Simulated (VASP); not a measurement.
# Fe (Im-3m) in VASP: a series of runs, part 2 of 2

VASP 6.6.1.

## Step 4: Single point, LDA, collinear spin, ferromagnetic start (10.82 Å³/atom)

INCAR reads:

```
SYSTEM = Fe
ALGO = Normal
EDIFF = 1E-6
ENCUT = 690
GGA_COMPAT = .FALSE.
ISIF = 2
ISMEAR = 0
ISPIN = 2
LASPH = .TRUE.
LCHARG = .FALSE.
LMAXMIX = 4
LORBIT = 11
LREAL = .FALSE.
LWAVE = .FALSE.
MAGMOM = 2.48
NBANDS = 18
NELM = 200
PREC = Accurate
SIGMA = 0.05
```

KPOINTS reads:

```
k-points
0
G
  22 22 22
  0 0 0
```

POSCAR reads:

```
Fe
1.0
   -1.3932011820      1.3932011820      1.3932011820
    1.3932011820     -1.3932011820      1.3932011820
    1.3932011820      1.3932011820     -1.3932011820
Fe
1
Direct
    0.0000000000      0.0000000000      0.0000000000
```

Potentials or basis: VASP PAW LDA potentials, release 64 (Fe_sv).

Run with:

```sh
$ cat potpaw_LDA.64/Fe_sv/POTCAR > POTCAR
$ mpirun -np 1 vasp_std > vasp.out
```

OUTCAR:

```text
SYSTEM = Fe
   EDIFF = 1E-6
   ENCUT = 690
   ISIF = 2
   ISMEAR = 0
   ISPIN = 2
   LASPH = .TRUE.
   LORBIT = 11
   LREAL = .FALSE.
   NELM = 200
   PREC = Accurate

 ion  position               nearest neighbor table
   1  0.000  0.000  0.000-

  LATTYP: Found a body centered cubic cell.
 ALAT       =     2.7864023640

  Lattice vectors:

 A1 = (  -1.3932011820,   1.3932011820,   1.3932011820)
 A2 = (   1.3932011820,  -1.3932011820,   1.3932011820)
 A3 = (   1.3932011820,   1.3932011820,  -1.3932011820)

Analysis of symmetry for initial positions (statically):
=====================================================================
 Subroutine PRICEL returns:
 Original cell was already a primitive cell.

 Routine SETGRP: Setting up the symmetry group for a
 body centered cubic supercell.

 Subroutine GETGRP returns: Found 48 space group operations
 (whereof 48 operations were pure point group operations)
 out of a pool of 48 trial point group operations.

The static configuration has the point symmetry O_h .

Analysis of symmetry for dynamics (positions and initial velocities):
=====================================================================
 Subroutine PRICEL returns:
 Original cell was already a primitive cell.

 Routine SETGRP: Setting up the symmetry group for a
 body centered cubic supercell.

 Subroutine GETGRP returns: Found 48 space group operations
 (whereof 48 operations were pure point group operations)
 out of a pool of 48 trial point group operations.

The dynamic configuration has the point symmetry O_h .

Analysis of structural, dynamic, and magnetic symmetry:
=====================================================================
 Subroutine PRICEL returns:
 Original cell was already a primitive cell.

 Routine SETGRP: Setting up the symmetry group for a
 body centered cubic supercell.

 Subroutine GETGRP returns: Found 48 space group operations
 (whereof 48 operations were pure point group operations)
 out of a pool of 48 trial point group operations.

The overall configuration has the point symmetry O_h .

 Subroutine INISYM returns: Found 48 space group operations
 (whereof 48 operations are pure point group operations),
 and found     1 'primitive' translations

----------------------------------------------------------------------------------------

                                     Primitive cell

  volume of cell :      10.8169

  direct lattice vectors                    reciprocal lattice vectors
    -1.393201182  1.393201182  1.393201182     0.000000000  0.358885713  0.358885713
     1.393201182 -1.393201182  1.393201182     0.358885713  0.000000000  0.358885713
     1.393201182  1.393201182 -1.393201182     0.358885713  0.358885713  0.000000000

  length of vectors
     2.413095232  2.413095232  2.413095232     0.507541043  0.507541043  0.507541043

  position of ions in fractional coordinates (direct lattice)
     0.000000000  0.000000000  0.000000000

  ion indices of the primitive-cell ions
   primitive index   ion index
                 1           1

[... 29 lines left out ...]
  0.045455  0.000000  0.000000     12.000000
  0.090909  0.000000  0.000000     12.000000
  0.136364  0.000000  0.000000     12.000000
  0.181818  0.000000  0.000000     12.000000
  0.227273  0.000000  0.000000     12.000000
[... 16 lines left out ...]
  0.090909  0.090909  0.000000     24.000000
  0.136364  0.090909  0.000000     48.000000
 [... further k-points ...]
   k-points           NKPTS =    328   k-points in BZ     NKDIM =    328   number of bands    NBANDS=     18
   number of dos      NEDOS =    301   number of ions     NIONS =      1
   total plane-waves  NPLWV =  13824
   dimension x,y,z NGX =    24 NGY =   24 NGZ =   24
   dimension x,y,z NGXF=    48 NGYF=   48 NGZF=   48
   ions per type =               1
   NGX,Y,Z   is equivalent  to a cutoff of  16.53, 16.53, 16.53 a.u.
   NGXF,Y,Z  is equivalent  to a cutoff of  33.07, 33.07, 33.07 a.u.
 SYSTEM =  Fe
   PREC   = accura    normal or accurate (medium, high low for compatibility)
   ISTART =      0    job   : 0-new  1-cont  2-samecut
   ICHARG =      2    charge: 1-file 2-atom 10-const
   ISPIN  =      2    spin polarized calculation?
   LNONCOLLINEAR =      F non collinear calculations
   LSORBIT =      F    spin-orbit coupling
   LASPH  =      T    aspherical Exc in radial PAW
   ENCUT  =  690.0 eV  50.71 Ry    7.12 a.u.   5.17  5.17  5.17*2*pi/ulx,y,z
   NELM   =    200;   NELMIN=  2; NELMDL= -5     # of ELM steps
   EDIFF  = 0.1E-05   stopping-criterion for ELM
   LREAL  =      F    real-space projection
   EDIFFG = 0.1E-04   stopping-criterion for IOM
   NSW    =      0    number of steps for IOM
   IBRION =     -1    ionic relax: 0-MD 1-quasi-New 2-CG
   NFREE  =      0    steps in history (QN), initial steepest desc. (CG)
   ISIF   =      2    stress and relaxation
   ISYM   =      2    0-nonsym 1-usesym 2-fastsym
   POTIM  = 0.5000    time-step for ionic-motion
   TEBEG  =    0.0;   TEEND  =   0.0 temperature during run
   PSTRESS=    0.0 pullay stress
   NELECT =      16.0000    total number of electrons
   NUPDOWN=      -1.0000    fix difference up-down
   EMIN   =  10.00;   EMAX   =-10.00  energy-range for DOS
   EFERMI =   0.00;   METHOD = LEGACY
   ISMEAR =     0;   SIGMA  =   0.05  broadening in eV -4-tet -1-fermi 0-gaus
   EFERMI_NEDOS =   21; number of points for ismear=-14 and -15
   IALGO  =     38    algorithm
   IMIX   =      4    mixing-type and parameters
     AMIX     =   0.40;   BMIX     =  1.00
     AMIX_MAG =   1.60;   BMIX_MAG =  1.00
  volume/ion in A,a.u.               =      10.82        73.00
  Fermi-wavevector in a.u.,A,eV,Ry     =   1.865296  3.524898 47.339126  3.479328
  Thomas-Fermi vector in A             =   2.912244
   LORBIT       =     11    0 simple, 1 ext, 2 COOP (PROOUT), +10 PAW based schemes
   GGA     = CA    functional components
   LHFCALC =     F    Hartree Fock is set to
   AEXX    =    0.0000 exact exchange contribution
   IVDW    =     0    specifies the selected vdW correction
   LEPSILON=     F    determine dielectric tensor
   LRPA    =     F    only Hartree local field effects (RPA)
 spin polarized calculation
 Gauss-broadening in eV      SIGMA  =   0.05
  energy-cutoff  :      690.00
  volume of cell :       10.82
 maximum number of plane-waves:       466
 NGX is ok and might be reduce to    24

 number of electron      16.0000003 magnetization       2.0271231

 Free energy of the ion-electron system (eV)
  ---------------------------------------------------
  ext. energy  EPLUGINS =         0.00000000
  ---------------------------------------------------
  free energy    TOTEN  =        -9.29342657 eV

  energy without entropy =       -9.29162679  energy(sigma->0) =       -9.29252668

 E-fermi :  12.5934     XC(G=0): -14.4295

 val. band max:       12.5923096042   @ k =  -0.3636   0.4545   0.2273
 cond. band min:      12.5956655919   @ k =  -0.3182   0.3182   0.2273
 fundamental gap:      0.0033559878
 Fermi energy:        12.5934327224

 spin component 1

 k-point     1 :       0.0000    0.0000    0.0000
  band No.  band energies     occupation
      1     -74.5141      1.00000
      2     -40.7758      1.00000
      3     -40.7758      1.00000
      4     -40.7758      1.00000
      5       3.7012      1.00000
      6      10.1872      1.00000
[... 493 lines left out ...]
     17      47.3811      0.00000
     18      47.5006      0.00000

 [... further k-points ...]

 spin component 2

 k-point     1 :       0.0000    0.0000    0.0000
  band No.  band energies     occupation
      1     -72.2822      1.00000
      2     -38.5962      1.00000
      3     -38.5962      1.00000
      4     -38.5962      1.00000
      5       4.0655      1.00000
      6      11.8460      1.00000
[... 493 lines left out ...]
     17      47.9275      0.00000
     18      48.0779      0.00000

 [... further k-points ...]
[... 5 lines left out ...]
  --------------------------------------------------------------------------------------
  -------------------------------------------------------------------------------------
  Total       -0.7366331     -0.7366331     -0.7366331      0.0000000      0.0000000     -0.0000000
  in kB     -109.1089387   -109.1089387   -109.1089387      0.0000000      0.0000000     -0.0000000
  external PRESSURE =    -109.1089387 kB  Pullay stress =       0.0000000 kB

 VOLUME and BASIS-vectors are now :
 -----------------------------------------------------------------------------
  energy-cutoff  :      690.00
  volume of cell :       10.82
      direct lattice vectors                 reciprocal lattice vectors
    -1.393201182  1.393201182  1.393201182     0.000000000  0.358885713  0.358885713
     1.393201182 -1.393201182  1.393201182     0.358885713  0.000000000  0.358885713
     1.393201182  1.393201182 -1.393201182     0.358885713  0.358885713  0.000000000

 POSITION                                       TOTAL-FORCE (eV/Angst)
 -----------------------------------------------------------------------------------
      0.00000      0.00000      0.00000         0.000000      0.000000     -0.000000
 -----------------------------------------------------------------------------------
    total drift:                                0.000000      0.000000     -0.000000

  FREE ENERGIE OF THE ION-ELECTRON SYSTEM (eV)
  ---------------------------------------------------
  free  energy   TOTEN  =        -9.2934265712 eV

  energy  without entropy=       -9.2916267865  energy(sigma->0) =       -9.29252668

 total charge

# of ion       s       p       d       tot
------------------------------------------
    1        2.196   6.043   5.544  13.783

 magnetization (x)

# of ion       s       p       d       tot
------------------------------------------
    1       -0.001  -0.004   1.997   1.992
```

It took 2.7 min on 1 thread of Intel Xeon Platinum 8259CL at 2.50GHz (Skylake/Cascade Lake), shared host; peak memory 0.24 GiB.

What came out:

| Property | Result |
| --- | --- |
| Free energy | -9.2934 eV |
| Pressure | -10.9 GPa |
| Band gap on the k mesh | zero (filled and empty bands overlap) |
| Net moment | 2.03 μB per cell |
| Site moments | Fe +1.99 μB |
| Valence electrons inside the program's atomic spheres | Fe 13.78 |

Levels at points of the mesh, in eV from the Fermi level:
Spin up:
```csv
k point,band 6,band 7,band 8,band 9,band 10,band 11,band 12,band 13
"(0.00, 0.00, 0.00)",-2.41,-2.41,-2.41,-0.94,-0.94,24.72,24.72,24.72
"(0.50, 0.00, 0.00)",-3.60,-0.91,-0.72,0.30,0.56,7.77,18.32,20.60
"(0.50, 0.50, 0.50)",-5.13,0.26,0.26,0.26,10.00,10.00,10.00,16.12
```
Spin down:
```tsv
k point	band 3	band 4	band 5	band 6	band 7	band 8	band 9	band 10	band 11	band 12
(0.00, 0.00, 0.00)	-51.19	-51.19	-8.53	-0.75	-0.75	-0.75	1.23	1.23	24.88	24.88
(0.50, 0.00, 0.00)	-51.37	-51.19	-4.10	-2.10	0.65	1.15	1.50	2.49	9.03	18.61
(0.50, 0.50, 0.50)	-51.58	-51.58	-3.64	-3.64	2.16	2.16	2.16	10.44	10.44	10.44
```

Caveat: the cell stands under tension.
